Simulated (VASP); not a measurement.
# In2GaSbAs2 (an interface model) in VASP: notebook

In2GaSbAs2 (an interface model) is run at these levels: PBEsol; tasks: single point.

All numbers are computed with VASP 6.6.1; they aren't measurements. Logs are shortened: lines on timing, memory, paths and dates and some standing lists are left out, and cuts for length are marked.

## 1. The cell of the first run

The cell holds layers of an interface, 12 atoms: a = 4.304 Å, b = 4.304 Å, c = 21.140 Å, α = 90.00°, β = 90.00°, γ = 120.00°.

## 2. Single point, PBEsol

INCAR

```
PREC     = Accurate       # precision mode
ENCUT    = 400            # plane-wave cutoff, eV
EDIFF    = 1E-6           # SCF threshold, eV
ISMEAR   = -1             # smearing method
SIGMA    = 0.05           # smearing width, eV
LREAL    = F              # projectors in reciprocal space
LASPH    = T              # aspherical terms in the spheres
NELM     = 120            # most SCF steps
ALGO     = Normal         # electronic algorithm
ISIF     = 2              # what is computed and relaxed
LWAVE    = F              # write WAVECAR
LCHARG   = T              # write CHGCAR
GGA      = PS             # functional
LELF     = T              # ELF
LVHAR    = T            
NBANDS   = 66             # bands
GGA_COMPAT= F
```

KPOINTS

```
Automatic mesh
0
Gamma
  6 6 2
```

POSCAR

```
In2GaSbAs2
1.0
    3.0436690000     -3.0436690000      0.0000000000
    0.0000000000      3.0436690000     -3.0436690000
   12.2050740000     12.2050740000     12.2050740000
In As Ga Sb
4 4 2 2
Direct
    0.0000000000      0.0000000000      0.0000000000
    0.0000000000      0.0000000000      0.4987550000
    0.3333330000      0.6666670000      0.1662520000
    0.6666670000      0.3333330000      0.3325030000
    0.0000000000      0.0000000000      0.1246890000
    0.0000000000      0.0000000000      0.6234430000
    0.3333330000      0.6666670000      0.2909400000
    0.6666670000      0.3333330000      0.4571920000
    0.3333330000      0.6666670000      0.6650060000
    0.6666670000      0.3333330000      0.8325030000
    0.3333330000      0.6666670000      0.7906290000
    0.6666670000      0.3333330000      0.9581260000
```

Potentials or basis: VASP PAW PBE potentials, release 64 (In_d, As, Ga_d, Sb).

Launch:

```
cat potpaw_PBE.64/In_d/POTCAR potpaw_PBE.64/As/POTCAR potpaw_PBE.64/Ga_d/POTCAR potpaw_PBE.64/Sb/POTCAR > POTCAR
mpirun -np 1 vasp_std > vasp.out
```

OUTCAR:

```text
PREC = Accurate
   ENCUT = 400
   EDIFF = 1E-6
   ISMEAR = -1
   LREAL = F
   LASPH = T
   NELM = 120
   ISIF = 2
   GGA = PS

 ion  position               nearest neighbor table
   1  0.000  0.000  0.000-   5 2.64  12 2.64  12 2.64  12 2.64
   2  0.000  0.000  0.499-   6 2.64   8 2.64   8 2.64   8 2.64
   3  0.333  0.667  0.166-   7 2.64   5 2.64   5 2.64   5 2.64
   4  0.667  0.333  0.333-   7 2.64   7 2.64   7 2.64   8 2.64
   5  0.000  0.000  0.125-   3 2.64   3 2.64   3 2.64   1 2.64
   6  0.000  0.000  0.623-   2 2.64   9 2.64   9 2.64   9 2.64
   7  0.333  0.667  0.291-   3 2.64   4 2.64   4 2.64   4 2.64
   8  0.667  0.333  0.457-   2 2.64   2 2.64   2 2.64   4 2.64
   9  0.333  0.667  0.665-   6 2.64   6 2.64   6 2.64  11 2.66
  10  0.667  0.333  0.833-  11 2.64  11 2.64  11 2.64  12 2.66
  11  0.333  0.667  0.791-  10 2.64  10 2.64  10 2.64   9 2.66
  12  0.667  0.333  0.958-   1 2.64   1 2.64   1 2.64  10 2.66

  LATTYP: Found a hexagonal cell.
 ALAT       =     4.3043979792
 C/A-ratio  =     4.9112113658

  Lattice vectors:

 A1 = (   3.0436690000,  -3.0436690000,   0.0000000000)
 A2 = (   0.0000000000,   3.0436690000,  -3.0436690000)
 A3 = (  12.2050740000,  12.2050740000,  12.2050740000)

Analysis of symmetry for initial positions (statically):
=====================================================================
 Subroutine PRICEL returns:
 Original cell was already a primitive cell.

 Routine SETGRP: Setting up the symmetry group for a
 hexagonal supercell.

 Subroutine GETGRP returns: Found  6 space group operations
 (whereof  6 operations were pure point group operations)
 out of a pool of 24 trial point group operations.

The static configuration has the point symmetry C_3v.

Analysis of symmetry for dynamics (positions and initial velocities):
=====================================================================
 Subroutine PRICEL returns:
 Original cell was already a primitive cell.

 Routine SETGRP: Setting up the symmetry group for a
 hexagonal supercell.

 Subroutine GETGRP returns: Found  6 space group operations
 (whereof  6 operations were pure point group operations)
 out of a pool of 24 trial point group operations.

The dynamic configuration has the point symmetry C_3v.

 Subroutine INISYM returns: Found  6 space group operations
 (whereof  6 operations are pure point group operations),
 and found     1 'primitive' translations

----------------------------------------------------------------------------------------

                                     Primitive cell

  volume of cell :     339.2005

  direct lattice vectors                    reciprocal lattice vectors
     3.043669000 -3.043669000  0.000000000     0.219033892 -0.109516946 -0.109516946
     0.000000000  3.043669000 -3.043669000     0.109516946  0.109516946 -0.219033892
    12.205074000 12.205074000 12.205074000     0.027311046  0.027311046  0.027311046

  length of vectors
     4.304397979  4.304397979 21.139808278     0.268260636  0.268260636  0.047304119

  position of ions in fractional coordinates (direct lattice)
     0.000000000  0.000000000  0.000000000
     0.000000000  0.000000000  0.498755000
     0.333333000  0.666667000  0.166252000
     0.666667000  0.333333000  0.332503000
     0.000000000  0.000000000  0.124689000
     0.000000000  0.000000000  0.623443000
     0.333333000  0.666667000  0.290940000
     0.666667000  0.333333000  0.457192000
     0.333333000  0.666667000  0.665006000
     0.666667000  0.333333000  0.832503000
     0.333333000  0.666667000  0.790629000
     0.666667000  0.333333000  0.958126000

  ion indices of the primitive-cell ions
   primitive index   ion index
                 1           1
                 2           2
                 3           3
                 4           4
                 5           5
                 6           6
                 7           7
                 8           8
                 9           9
                10          10
                11          11
                12          12

----------------------------------------------------------------------------------------

 KPOINTS: Automatic mesh

Automatic generation of k-mesh.
 Grid dimensions read from file:
 generate k-points for:    6    6    2

 Generating k-lattice:

  Cartesian coordinates                     Fractional coordinates (reciprocal lattice)
     0.036505649 -0.018252824 -0.018252824     0.166666667  0.000000000  0.000000000
     0.018252824  0.018252824 -0.036505649     0.000000000  0.166666667  0.000000000
     0.013655523  0.013655523  0.013655523     0.000000000  0.000000000  0.500000000

  Length of vectors
     0.044710106  0.044710106  0.023652059

  Shift w.r.t. Gamma in fractional coordinates (k-lattice)
     0.000000000  0.000000000  0.000000000

 Subroutine IBZKPT returns following result:
 ===========================================

 Found     14 irreducible k-points:

 Following reciprocal coordinates:
            Coordinates               Weight
  0.000000  0.000000  0.000000      1.000000
  0.166667  0.000000  0.000000      6.000000
  0.333333  0.000000  0.000000      6.000000
  0.500000  0.000000  0.000000      3.000000
  0.166667  0.166667  0.000000      6.000000
  0.333333  0.166667  0.000000     12.000000
  0.333333  0.333333  0.000000      2.000000
  0.000000  0.000000  0.500000      1.000000
  0.166667  0.000000  0.500000      6.000000
  0.333333  0.000000  0.500000      6.000000
  0.500000  0.000000  0.500000      3.000000
  0.166667  0.166667  0.500000      6.000000
  0.333333  0.166667  0.500000     12.000000
  0.333333  0.333333  0.500000      2.000000
   k-points           NKPTS =     14   k-points in BZ     NKDIM =     14   number of bands    NBANDS=     66
   number of dos      NEDOS =    301   number of ions     NIONS =     12
   total plane-waves  NPLWV = 109760
   dimension x,y,z NGX =    28 NGY =   28 NGZ =  140
   dimension x,y,z NGXF=    56 NGYF=   56 NGZF=  280
   ions per type =               4   4   2   2
   NGX,Y,Z   is equivalent  to a cutoff of  10.81, 10.81, 11.01 a.u.
   NGXF,Y,Z  is equivalent  to a cutoff of  21.63, 21.63, 22.02 a.u.
 SYSTEM =  unknown system
   PREC   = accura    normal or accurate (medium, high low for compatibility)
   ISTART =      0    job   : 0-new  1-cont  2-samecut
   ICHARG =      2    charge: 1-file 2-atom 10-const
   ISPIN  =      1    spin polarized calculation?
   LNONCOLLINEAR =      F non collinear calculations
   LSORBIT =      F    spin-orbit coupling
   LASPH  =      T    aspherical Exc in radial PAW
   ENCUT  =  400.0 eV  29.40 Ry    5.42 a.u.   7.02  7.02 34.47*2*pi/ulx,y,z
   NELM   =    120;   NELMIN=  2; NELMDL= -5     # of ELM steps
   EDIFF  = 0.1E-05   stopping-criterion for ELM
   LREAL  =      F    real-space projection
   EDIFFG = 0.1E-04   stopping-criterion for IOM
   NSW    =      0    number of steps for IOM
   IBRION =     -1    ionic relax: 0-MD 1-quasi-New 2-CG
   NFREE  =      0    steps in history (QN), initial steepest desc. (CG)
   ISIF   =      2    stress and relaxation
   ISYM   =      2    0-nonsym 1-usesym 2-fastsym
   POTIM  = 0.5000    time-step for ionic-motion
   TEBEG  =    0.0;   TEEND  =   0.0 temperature during run
   PSTRESS=    0.0 pullay stress
   NELECT =     108.0000    total number of electrons
   NUPDOWN=      -1.0000    fix difference up-down
   EMIN   =  10.00;   EMAX   =-10.00  energy-range for DOS
   EFERMI =   0.00;   METHOD = LEGACY
   ISMEAR =    -1;   SIGMA  =   0.05  broadening in eV -4-tet -1-fermi 0-gaus
   EFERMI_NEDOS =   21; number of points for ismear=-14 and -15
   IALGO  =     38    algorithm
   IMIX   =      4    mixing-type and parameters
     AMIX     =   0.40;   BMIX     =  1.00
     AMIX_MAG =   1.60;   BMIX_MAG =  1.00
  volume/ion in A,a.u.               =      28.27       190.75
  Fermi-wavevector in a.u.,A,eV,Ry     =   1.117885  2.112497 17.002759  1.249668
  Thomas-Fermi vector in A             =   2.254512
   LORBIT       =      0    0 simple, 1 ext, 2 COOP (PROOUT), +10 PAW based schemes
   GGA     = PS    functional components
   LHFCALC =     F    Hartree Fock is set to
   AEXX    =    0.0000 exact exchange contribution
   IVDW    =     0    specifies the selected vdW correction
   LEPSILON=     F    determine dielectric tensor
   LRPA    =     F    only Hartree local field effects (RPA)
 non-spin polarized calculation
  energy-cutoff  :      400.00
  volume of cell :      339.20
 maximum number of plane-waves:      6189
 NGX is ok and might be reduce to    28

 number of electron     108.0000008 magnetization

 Free energy of the ion-electron system (eV)
  ---------------------------------------------------
  ext. energy  EPLUGINS =         0.00000000
  ---------------------------------------------------
  free energy    TOTEN  =       -49.67920934 eV

  energy without entropy =      -49.67576240  energy(sigma->0) =      -49.67748587

 E-fermi :   4.5302     XC(G=0):  -9.2283

 val. band max:        4.4851474841   @ k =   0.0000   0.0000   0.0000
 cond. band min:       4.7548327910   @ k =   0.0000   0.0000   0.5000
 fundamental gap:      0.2696853069
 Fermi energy:         4.5301879016

 k-point     1 :       0.0000    0.0000    0.0000
  band No.  band energies     occupation
      1     -10.4991      2.00000
      2     -10.4751      2.00000
      3     -10.4751      2.00000
      4     -10.4316      2.00000
      5     -10.4316      2.00000
      6     -10.3657      2.00000
[... 58 lines left out ...]
     65       8.3498      0.00000
     66       8.3977      0.00000

 k-point     2 :       0.1667    0.0000    0.0000
  band No.  band energies     occupation
      1     -10.5012      2.00000
      2     -10.4789      2.00000
      3     -10.4718      2.00000
      4     -10.4333      2.00000
      5     -10.4312      2.00000
      6     -10.3637      2.00000
[... 886 lines left out ...]
     65       9.1290      0.00000
     66       9.1847      0.00000

------------------------ aborting loop because EDIFF is reached ----------------------------------------

  FORCE on cell =-STRESS in cart. coord.  units (eV):
  Direction    XX          YY          ZZ          XY          YZ          ZX
  --------------------------------------------------------------------------------------
  -------------------------------------------------------------------------------------
  Total        1.4643982      1.4643982      1.4643982     -0.7068664     -0.7068664     -0.7068664
  in kB        6.9169281      6.9169281      6.9169281     -3.3388079     -3.3388079     -3.3388079
  external PRESSURE =       6.9169281 kB  Pullay stress =       0.0000000 kB

 VOLUME and BASIS-vectors are now :
 -----------------------------------------------------------------------------
  energy-cutoff  :      400.00
  volume of cell :      339.20
      direct lattice vectors                 reciprocal lattice vectors
     3.043669000 -3.043669000  0.000000000     0.219033892 -0.109516946 -0.109516946
     0.000000000  3.043669000 -3.043669000     0.109516946  0.109516946 -0.219033892
    12.205074000 12.205074000 12.205074000     0.027311046  0.027311046  0.027311046

 POSITION                                       TOTAL-FORCE (eV/Angst)
 -----------------------------------------------------------------------------------
      0.00000      0.00000      0.00000         0.636775      0.636775      0.636775
      6.08734      6.08734      6.08734        -0.002670     -0.002670     -0.002670
      3.04367      3.04368      0.00000         0.019370      0.019370      0.019370
      6.08734      3.04367      3.04367         0.003170      0.003170      0.003170
      1.52184      1.52184      1.52184         0.008619      0.008619      0.008619
      7.60917      7.60917      7.60917         0.451702      0.451702      0.451702
      4.56550      4.56550      1.52183        -0.006005     -0.006005     -0.006005
      7.60918      4.56550      4.56551         0.002235      0.002235      0.002235
      9.13100      9.13101      6.08733        -0.417456     -0.417456     -0.417456
     12.18987      9.14620      9.14621         0.022929      0.022929      0.022929
     10.66424     10.66424      7.62057        -0.033451     -0.033451     -0.033451
     13.72311     10.67944     10.67944        -0.685219     -0.685219     -0.685219
 -----------------------------------------------------------------------------------
    total drift:                                0.000546      0.000574      0.000551

  FREE ENERGIE OF THE ION-ELECTRON SYSTEM (eV)
  ---------------------------------------------------
  free  energy   TOTEN  =       -49.6792093391 eV

  energy  without entropy=      -49.6757623982  energy(sigma->0) =      -49.67748587
```

Wall time 7.9 min (1 thread of Oxide Virtual Turin-like, shared host); peak memory 0.4 GiB.

Results:

```
Free energy            : -49.6792 eV
Pressure               : 0.7 GPa
Largest force          : 1.187 eV/Å
Band gap on the k mesh : zero (filled and empty bands touch)
```

Forces in eV/Å, atoms in the order of the input:
```
In   0.637  0.637  0.637
In  -0.003 -0.003 -0.003
In   0.019  0.019  0.019
In   0.003  0.003  0.003
As   0.009  0.009  0.009
As   0.452  0.452  0.452
As  -0.006 -0.006 -0.006
As   0.002  0.002  0.002
Ga  -0.417 -0.417 -0.417
Ga   0.023  0.023  0.023
Sb  -0.033 -0.033 -0.033
Sb  -0.685 -0.685 -0.685
```

Levels at points of the mesh, in eV from the Fermi level:
| k point | band 52 | band 53 | band 54 | band 55 | band 56 | band 57 |
| --- | --- | --- | --- | --- | --- | --- |
| (0.00, 0.00, 0.00) | -0.43 | -0.16 | -0.05 | -0.05 | 0.41 | 0.70 |
| (0.50, 0.00, 0.00) | -1.58 | -1.18 | -1.17 | 0.48 | 1.21 | 1.22 |
| (0.00, 0.00, 0.50) | -0.32 | -0.07 | -0.07 | 0.22 | 0.55 | 0.62 |
| (0.50, 0.00, 0.50) | -1.68 | -1.30 | -1.29 | 0.92 | 1.13 | 1.30 |

Caveat: the PAW data sets were made with another functional, which shifts forces and pressure a little; spin-orbit coupling is left out, which moves the levels of the heavy elements.

## 3. Single point, PBEsol

INCAR

```
SYSTEM = In2GaSbAs2
ALGO     = Normal         ! electronic algorithm
EDIFF    = 1E-6           ! SCF threshold, eV
ENCUT    = 400            ! plane-wave cutoff, eV
GGA      = PS             ! functional
GGA_COMPAT= .FALSE.      
ISIF     = 2              ! what is computed and relaxed
ISMEAR   = -1             ! smearing method
LASPH    = .TRUE.         ! aspherical terms in the spheres
LCHARG   = .FALSE.        ! write CHGCAR
LREAL    = .FALSE.        ! projectors in reciprocal space
LWAVE    = .FALSE.        ! write WAVECAR
NBANDS   = 66             ! bands
NELM     = 120            ! most SCF steps
PREC     = Accurate       ! precision mode
SIGMA    = 0.05           ! smearing width, eV
```

KPOINTS

```
k-points
0
G
  6 6 2
  0 0 0
```

POSCAR

```
In2GaSbAs2
1.0
    3.0436690000     -3.0436690000      0.0000000000
    0.0000000000      3.0436690000     -3.0436690000
   12.2283224048     12.2283224048     12.2283224048
In As Ga Sb
4 4 2 2
Direct
    0.0000000000      0.0000000000      0.0049740000
    0.0000000000      0.0000000000      0.5015750000
    0.3333330000      0.6666670000      0.1700500000
    0.6666670000      0.3333330000      0.3358700000
    0.0000000000      0.0000000000      0.1283950000
    0.0000000000      0.0000000000      0.6265760000
    0.3333330000      0.6666670000      0.2942130000
    0.6666670000      0.3333330000      0.4600260000
    0.3333330000      0.6666670000      0.6582820000
    0.6666670000      0.3333330000      0.8257160000
    0.3333330000      0.6666670000      0.7841240000
    0.6666670000      0.3333330000      0.9502350000
```

Potentials or basis: VASP PAW PBE potentials, release 64 (In_d, As, Ga_d, Sb).

Launch:

```
cat potpaw_PBE.64/In_d/POTCAR potpaw_PBE.64/As/POTCAR potpaw_PBE.64/Ga_d/POTCAR potpaw_PBE.64/Sb/POTCAR > POTCAR
mpirun -np 1 vasp_std > vasp.out
```

It took 8.5 min on 1 thread of Oxide Virtual Turin-like, shared host; peak memory 0.4 GiB.

The run converged. Its results:

* Free energy: -49.9174 eV
* Pressure: 0.1 GPa
* Largest force: 0.011 eV/Å
* Band gap on the k mesh: zero (filled and empty bands touch)

Forces on the atoms (eV/Å):
```
In  -0.006 -0.006 -0.006
In   0.000  0.000  0.000
In   0.001  0.001  0.001
In  -0.003 -0.003 -0.003
As  -0.002 -0.002 -0.002
As  -0.001 -0.001 -0.001
As   0.001  0.001  0.001
As   0.003  0.003  0.003
Ga   0.003  0.003  0.003
Ga   0.000  0.000  0.000
Sb   0.000  0.000  0.000
Sb   0.004  0.004  0.004
```

Stress tensor (GPa, compression positive):
```
 0.14 -0.06 -0.06
-0.06  0.14 -0.06
-0.06 -0.06  0.14
```

Levels at points of the mesh, in eV from the Fermi level:
```csv
k point,band 52,band 53,band 54,band 55,band 56,band 57
"(0.00, 0.00, 0.00)",-0.66,-0.41,-0.11,0.05,0.05,0.43
"(0.50, 0.00, 0.00)",-1.71,-1.42,-1.19,0.22,0.86,0.98
"(0.00, 0.00, 0.50)",-0.61,-0.45,0.05,0.05,0.28,0.41
"(0.50, 0.00, 0.50)",-1.87,-1.62,-1.21,0.61,0.88,1.00
```

Caveat: the PAW data sets were made with another functional, which shifts forces and pressure a little; spin-orbit coupling is left out, which moves the levels of the heavy elements.

The gap in the log of VASP goes by the Fermi energy; the results here count the filled bands.